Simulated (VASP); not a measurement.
Write the native input for VASP 6.6.1 that does the following.

```yaml
Task: single point
Functional: r2SCAN
Potentials_or_basis: VASP PAW PBE potentials, release 64 (Cu, O)
Cutoff: 520 eV
k_mesh: 6 × 6 × 6
Occupations: gaussian, width 0.01 eV
Spin: no spin polarisation
Dipole_correction: no
Further_INCAR_settings: ALGO = Normal; EDIFF = 1e-06; NBANDS = 37
```

Crystal: Cu2O.

```
Cu O
1.0
     4.24608    0.03248    0.00000
     0.03248    4.24608    0.00000
     0.00000    0.00000    4.24608
Cu O
4 2
Direct
  0.25000 0.25000 0.25000
  0.25000 0.75000 0.75000
  0.75000 0.75000 0.25000
  0.75000 0.25000 0.75000
  0.00000 0.00000 0.00355
  0.50000 0.50000 0.49645
```

This cell differs from its parent crystal: shear xy strain +1.5%.

One way to write it, as run:

POSCAR

```
Cu2O
1.0
    4.2460804697      0.0324825156      0.0000000000
    0.0324825156      4.2460804697      0.0000000000
    0.0000000000      0.0000000000      4.2460804697
Cu O
4 2
Direct
    0.2500000000      0.2500000000      0.2500000000
    0.2500000000      0.7500000000      0.7500000000
    0.7500000000      0.7500000000      0.2500000000
    0.7500000000      0.2500000000      0.7500000000
    0.0000000000      0.0000000000      0.0035489454
    0.5000000000      0.5000000000      0.4964510546
```

INCAR.step1

```
SYSTEM = Cu2O
  PREC = Accurate
  ENCUT = 520
  ISMEAR = 0
  SIGMA = 0.01
  LREAL = .False.
  LASPH = .True.
  NELM = 100
  NBANDS = 37
  GGA = PE
  ALGO = Normal
  EDIFF = 1E-4
  LWAVE = .True.
  LCHARG = .False.
```

INCAR.step2

```
SYSTEM = Cu2O
  PREC = Accurate
  ENCUT = 520
  EDIFF = 1E-6
  ISMEAR = 0
  SIGMA = 0.01
  LREAL = .False.
  LASPH = .True.
  NELM = 100
  ALGO = Normal
  ISIF = 2
  LWAVE = .False.
  LCHARG = .False.
  METAGGA = R2SCAN
  LMIXTAU = .True.
  NBANDS = 37
  ISTART = 1
```

KPOINTS

```
Automatic mesh
0
Gamma
  6 6 6
  0 0 0
```

Potentials or basis: VASP PAW PBE potentials, release 64 (Cu, O).

Command:

```console
$ cat potpaw_PBE.64/Cu/POTCAR potpaw_PBE.64/O/POTCAR > POTCAR
$ cp INCAR.step1 INCAR
$ mpirun -np 1 vasp_std > vasp.out
$ cp INCAR.step2 INCAR
$ mpirun -np 1 vasp_std > vasp.out
```

Results of the run:

```yaml
Pressure: 1.2 GPa
Largest_force: 0.008 eV/Å
Band_gap_on_the_k_mesh: 0.77 eV
```

Caveat: the cell differs from its parent crystal (shear xy strain +1.5%); semilocal functionals underestimate gaps, and a narrow one can read as zero; the PAW data sets were made with another functional, which shifts forces and pressure a little.

Wall time 7.5 min on 1 thread of Intel(R) Xeon(R) Platinum 8488C (Sapphire Rapids), with other jobs on the host, peak memory 0.26 GiB.
